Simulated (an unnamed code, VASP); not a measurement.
**One calculation of Sr3ZnGa2, two programs**

```
Sr Zn Ga
1.0
     8.78458    0.00000    0.00000
    -4.39229    7.60767    0.00000
     0.00000    0.00000    3.94594
Sr Zn Ga
3 1 2
Cartesian
  4.3923 0.0000 1.9730
  2.1961 3.8038 1.9730
  -2.1961 3.8038 1.9730
  0.0000 0.0000 0.0000
  0.0000 5.0718 0.0000
  4.3923 2.5359 0.0000
```

Alike in both runs: functional PBE; k mesh 6 × 6 × 10; occupations gaussian, width 0.1 eV; no spin polarisation.

The unnamed code relaxed the structure, and its values are those at the end. VASP's run is a single point on that final structure, the one shown.

|  | VASP | unnamed code |
| --- | --- | --- |
| version | VASP 6.6.1 | unnamed code |
| potentials or method | VASP PAW PBE potentials, release 64 (Sr_sv, Zn, Ga_d) | scalar-relativistic, plane waves, PAW |
| plane-wave cutoff (eV) | 520 | 420 |
| valence electrons in the cell | 68 | 68 |

```csv
,VASP,unnamed code,unnamed code less VASP
gap on the k mesh at the Fermi level (eV),none,none,-
pressure (GPa),0.0,0.0,-0.04
```

A gap of «none» marks a metal or a gap that the smearing closes. The functional is the same, so the differences come from potentials, cutoffs and numerics.

How long it took:

- unnamed code: 161 s of wall time on 1 thread of an Arm Neoverse V2, started by `dft run input.yaml --threads 1 --pin off --max-ram 2560MiB --backend cpu --events-out ev --progress --plain --runs-dir out`.

Each run was timed once on a shared host, so it is rough. The unnamed code's time covers its whole relaxation, of 6 steps. The unnamed code was a development build. These times show the scale of the cost.
